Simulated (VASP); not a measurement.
In2O3: single point with PBE

In2O3:

```
In O
1.0
    -5.14428    5.14428    5.14428
     5.14428   -5.14428    5.14428
     5.14428    5.14428   -5.14428
In O
16 24
Direct
  0.28391 0.53391 0.75000
  0.71609 0.46609 0.25000
  0.00000 0.50000 0.00000
  0.00000 0.00000 0.50000
  0.75000 0.28391 0.53391
  0.25000 0.71609 0.46609
  0.78391 0.03391 0.75000
  0.21609 0.96609 0.25000
  0.53391 0.75000 0.28391
  0.75000 0.78391 0.03391
  0.50000 0.00000 0.00000
  0.50000 0.50000 0.50000
  0.25000 0.21609 0.96609
  0.46609 0.25000 0.71609
  0.96609 0.25000 0.21609
  0.03391 0.75000 0.78391
  0.53700 0.77214 0.54422
  0.77214 0.54422 0.53700
  0.50722 0.23514 0.96300
  0.77209 0.72786 0.26486
  0.22786 0.45578 0.46300
  0.27209 0.00722 0.04422
  0.45578 0.46300 0.22786
  0.95578 0.72791 0.99278
  0.73514 0.22791 0.27214
  0.96300 0.50722 0.23514
  0.23514 0.96300 0.50722
  0.04422 0.27209 0.00722
  0.03700 0.49278 0.76486
  0.72791 0.99278 0.95578
  0.27214 0.73514 0.22791
  0.99278 0.95578 0.72791
  0.72786 0.26486 0.77209
  0.26486 0.77209 0.72786
  0.22791 0.27214 0.73514
  0.49278 0.76486 0.03700
  0.00722 0.04422 0.27209
  0.76486 0.03700 0.49278
  0.54422 0.53700 0.77214
  0.46300 0.22786 0.45578
```

| Quantity | Value |
| --- | --- |
| Program | VASP 6.6.1 |
| Task | single point |
| Functional | PBE |
| Potentials or basis | VASP PAW PBE potentials, release 64 (In_d, O) |
| Cutoff | 600 eV |
| k mesh | 1 × 1 × 1 |
| Occupations | fermi-dirac, width 0.01 eV |
| Spin | no spin polarisation |

```yaml
Pressure: -0.3 GPa
Largest_force: 0.034 eV/Å
Band_gap_on_the_k_mesh: 0.91 eV
```

Forces on the atoms (eV/Å):
```
In   0.000  0.000  0.034
In   0.000  0.000 -0.034
In   0.000  0.000  0.000
In   0.000  0.000  0.000
In   0.034  0.000  0.000
In  -0.034  0.000  0.000
In   0.000  0.000  0.034
In   0.000  0.000 -0.034
In   0.000  0.034  0.000
In   0.034  0.000  0.000
In   0.000  0.000  0.000
In   0.000  0.000  0.000
In  -0.034  0.000  0.000
In   0.000 -0.034  0.000
In   0.000 -0.034  0.000
In   0.000  0.034  0.000
O   -0.001  0.009  0.002
O    0.009  0.002 -0.001
O   -0.009 -0.002 -0.001
O    0.001  0.009 -0.002
O   -0.009 -0.002  0.001
O   -0.001  0.009 -0.002
O   -0.002  0.001 -0.009
O    0.002  0.001 -0.009
O    0.002 -0.001 -0.009
O   -0.001 -0.009 -0.002
O   -0.002 -0.001 -0.009
O   -0.002 -0.001  0.009
O    0.001  0.009  0.002
O    0.001 -0.009  0.002
O   -0.009  0.002 -0.001
O   -0.009  0.002  0.001
O    0.009 -0.002  0.001
O   -0.002  0.001  0.009
O   -0.001 -0.009  0.002
O    0.009  0.002  0.001
O    0.009 -0.002 -0.001
O    0.002  0.001  0.009
O    0.002 -0.001  0.009
O    0.001 -0.009 -0.002
```

Levels at points of the mesh, in eV from the valence-band top:
| k point | band 174 | band 175 | band 176 | band 177 | band 178 | band 179 |
| --- | --- | --- | --- | --- | --- | --- |
| (0.00, 0.00, 0.00) | 0.00 | 0.00 | 0.00 | 0.91 | 5.20 | 5.20 |

Run time: 4.7 min on 1 thread of Oxide Virtual Turin-like Processor (shared host), peak memory 0.65 GiB.

Caveat: the k points lie up to 0.86 Å⁻¹ apart, too coarse for converged energies, forces and pressures; spin-orbit coupling is left out, which moves the levels of the heavy elements; an odd mesh through Γ misses points on the zone boundary, where band edges can lie.
